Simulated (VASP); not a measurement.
Here is a VASP 6.6.1 calculation.

Contents of INCAR:

```
ALGO = Normal
EDIFF = 1E-6
ENCUT = 500
GGA = CA
GGA_COMPAT = False
ISIF = 2
ISMEAR = -1
LASPH = True
LCHARG = False
LREAL = False
LWAVE = False
NBANDS = 16
NELM = 120
PREC = Accurate
SIGMA = 0.15
```

KPOINTS

```
k-points
0
Gamma
  12 12 12
```

File POSCAR:

```
HgTe
1.0
    0.0000000000      3.0765893436      3.0765893436
    3.0765893436      0.0000000000      3.0765893436
    3.0765893436      3.0765893436      0.0000000000
Hg Te
1 1
Direct
    0.0000000000      0.0000000000      0.0000000000
    0.7500000000      0.7500000000      0.7500000000
```

Potentials or basis: VASP PAW LDA potentials, release 64 (Hg, Te).

Launch:

```sh
$ cat potpaw_LDA.64/Hg/POTCAR potpaw_LDA.64/Te/POTCAR > POTCAR
$ mpirun -np 1 vasp_std > vasp.out
```

**Question.** Predict the band gap on the k mesh.

**Answer.** Zero (filled and empty bands touch).

**Question.** Estimate the pressure.

**Answer.** 9.5 GPa.

Caveat: the cell stands under pressure; semilocal functionals underestimate gaps, and a narrow one can read as zero; spin-orbit coupling is left out, which moves the levels of the heavy elements.

Run time: the LDA single point behind this (2 atoms in its input) took 36 s of wall time on one MPI rank of Intel Xeon 8481C. The host was shared with other jobs.
